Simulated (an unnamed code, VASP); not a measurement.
# Two plane-wave programs on MgO2

```
Mg O
1.0
     1.57848    0.91134    3.46195
    -1.57848    0.91134    3.46195
     0.00000   -1.82267    3.46195
Mg O
1 2
Direct
  0.00000 0.00000 0.00000
  0.42912 0.42912 0.42912
  0.57088 0.57088 0.57088
```

Alike in both runs: functional r2SCAN; k mesh 12 × 12 × 12; occupations gaussian, width 0.02 eV; no spin polarisation.

The unnamed code relaxed the structure, and its values are those at the end. VASP's run is a single point on that final structure, the one shown.

|  | VASP | unnamed code |
| --- | --- | --- |
| version | VASP 6.6.1 | unnamed code |
| potentials or method | VASP PAW PBE potentials, release 64 (Mg_sv, O) | scalar-relativistic, plane waves, PAW |
| plane-wave cutoff (eV) | 920 | 500 |
| valence electrons in the cell | 22 | 22 |

|  | VASP | unnamed code | unnamed code less VASP |
| --- | --- | --- | --- |
| gap on the k mesh at the Fermi level (eV) | 3.14 | 3.16 | +0.022 |
| least direct gap on the mesh (eV) | 3.14 | 3.16 | +0.022 |
| pressure (GPa) | 0.9 | 0.0 | -0.88 |
| rms of the force components (eV/Å) | 0.097 | 0.001 | -0.0961 |

VASP's potentials were made for PBE, not for r2SCAN. The functional is the same, so the differences come from potentials, cutoffs and numerics.

Cost of the runs:

|  | unnamed code | VASP |
| --- | --- | --- |
| wall time | 28 s | not given |
| run on | 2 threads | 1 core |
| processor | virtual AMD Turin (Zen 5) | Intel Xeon Platinum 8259CL (Skylake/Cascade Lake) |
| launch command | `dft run input.yaml --threads 2 --pin off --max-ram 5120MiB --backend cpu --events-out ev --progress --plain --runs-dir out` | `mpirun -np 1 vasp_std > vasp.out` |

Each run was timed once on a host shared with other jobs, which can slow it. The unnamed code's time covers its whole relaxation, of 8 steps. The unnamed code was a development build. These times show the scale of the cost.
